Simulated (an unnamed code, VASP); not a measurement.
In3P in VASP and in the unnamed code

File INCAR:

```
  PREC = Accurate
  ENCUT = 600
  EDIFF = 1E-7
  ISMEAR = 0
  SIGMA = 0.1
  LREAL = False
  LASPH = True
  NELM = 60
  ALGO = Normal
  ISIF = 3
  LWAVE = False
  LCHARG = False
  GGA = PE
  IBRION = 2
  NSW = 90
  EDIFFG = -0.04
```

File KPOINTS:

```
regular mesh
0
Gamma
  6 6 4
```

Contents of POSCAR:

```
In3P
1.0
    4.8495012900      0.0000000000      0.0000000000
   -2.4247506400      4.1997913100      0.0000000000
    0.0000000000      0.0000000000      5.0734413700
In P
3 1
Direct
    0.5000000000      0.0000000000      0.0000000000
    0.0000000000      0.5000000000      0.0000000000
    0.5000000000      0.5000000000      0.0000000000
    0.0000000000      0.0000000000      0.5000000000
```

Input for the unnamed code:

```yaml
crystal:
  lattice:
    - [4.84950129, 0.0, 0.0]
    - [-2.42475064, 4.19979131, 0.0]
    - [0.0, 0.0, 5.07344137]
  atoms:
    - { symbol: In, position: [0.5, 0.0, 0.0] }
    - { symbol: In, position: [0.0, 0.5, 0.0] }
    - { symbol: In, position: [0.5, 0.5, 0.0] }
    - { symbol: P, position: [0.0, 0.0, 0.5] }
basis:
  ecutwfc: 420
kpoints:
  mp_grid: { grid: [6, 6, 4] }
hamiltonian:
  xc: pbe
scf:
  occupations: { method: gaussian, width: 0.1 }
  lower_state_search: "off"
output:
  forces: true
  stress: true
  eigenvalues: true
relax:
  adjacent_minimum: "off"
  f_tol: 0.04
  max_steps: 70
  cell: { stress_tol: 0.4 }
```

Alike in both runs: task relaxation of cell and atoms; functional PBE; k mesh 6 × 6 × 4; occupations gaussian, width 0.1 eV; no spin polarisation.

|  | VASP | unnamed code |
| --- | --- | --- |
| version | VASP 6.6.1 | unnamed code |
| potentials or method | VASP PAW PBE potentials, release 64 (In_d, P) | scalar-relativistic, plane waves, PAW |
| plane-wave cutoff (eV) | 600 | 420 |
| valence electrons in the cell | 44 | 44 |

|  | VASP | unnamed code | unnamed code less VASP |
| --- | --- | --- | --- |
| gap on the k mesh at the Fermi level, each at its own relaxed structure (eV) | none | none | - |
| relaxed volume (Å³/atom) | 24.93 | 24.92 | -0.016 |
| relaxed length of the cell vector where the two differ most in proportion (Å) | 3.093 | 3.090 | -0.0026 |

A gap of «none» marks a metal or a gap that the smearing closes.

Cost of the runs:

|  | VASP | unnamed code |
| --- | --- | --- |
| wall time | not given | 38 s |
| run on | 1 core | 1 thread |
| processor | Intel Xeon 6975P-C (Granite Rapids) | Intel Xeon Platinum 8488C (Sapphire Rapids) |
| launch command | `mpirun -np 1 vasp_std > vasp.out` | `dft run input.yaml --threads 1 --pin off --max-ram 2560MiB --backend cpu --events-out ev --progress --plain --runs-dir out` |

Each time is that of a single run on a host shared with other jobs, which can slow it. The unnamed code's time covers its whole relaxation, of 16 steps. The unnamed code was a development build.
